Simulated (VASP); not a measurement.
Wanted: the native input for a VASP 6.6.1 run.

```
Task                   : single point
Functional             : PBE
Potentials or basis    : VASP PAW PBE potentials, release 64 (Mn_pv, S)
Cutoff                 : 500 eV
k mesh                 : 5 × 5 × 4, shifted
Occupations            : fermi-dirac, width 0.0588 eV
Spin                   : collinear spin, antiferromagnetic start
Starting moments       : [4.5, -4.5, 0.0, 0.0] μB
Dipole correction      : no
Further INCAR settings : ALGO = Normal; EDIFF = 1e-06; NBANDS = 31
```

The structure of MnS lies in POSCAR:

```
MnS
1.0
    2.5469051800      2.5469051800      0.0000000000
   -2.5469051800      2.5469051800      0.0000000000
    0.0000000000      0.0000000000      5.0938103500
Mn S
2 2
Direct
    0.0000000000      0.0000000000      0.0000000000
    0.5000000000      0.5000000000      0.5000000000
    0.0000000000      0.0000000000      0.5000000000
    0.5000000000      0.5000000000      0.0000000000
```

One way to write it, as run:

INCAR

```
ALGO = Normal
EDIFF = 1E-6
ENCUT = 500
GGA = PE
GGA_COMPAT = False
ISIF = 2
ISMEAR = -1
ISPIN = 2
LASPH = True
LCHARG = False
LMAXMIX = 4
LORBIT = 11
LREAL = False
LWAVE = False
MAGMOM = 4.5 -4.5 0 0
NBANDS = 31
NELM = 200
PREC = Accurate
SIGMA = 0.0588
```

KPOINTS

```
Automatic mesh
0
Gamma
  5 5 4
  0.5 0.5 0
```

Potentials or basis: VASP PAW PBE potentials, release 64 (Mn_pv, S).

Launch:

```console
$ cat potpaw_PBE.64/Mn_pv/POTCAR potpaw_PBE.64/S/POTCAR > POTCAR
$ mpirun -np 1 vasp_std > vasp.out
```

Results of the run:

```yaml
Pressure: 0.2 GPa
Band_gap_on_the_k_mesh: zero (filled and empty bands overlap)
Net_moment: 0.00 μB per cell
Site_moments: Mn +4.09, -4.09; S -0.04, +0.04 μB
Valence_electrons_inside_the_program's_atomic_spheres: Mn 11.37; S 3.74
```

Caveat: the antiferromagnetic order is the one typed at the start, and another may lie lower; semilocal functionals often make such compounds metallic where correlation or magnetic order opens a gap, which also shifts bond lengths.

Run time: 67 s on 1 thread of Intel Xeon 8481C, with other jobs on the host, peak memory 0.22 GiB.
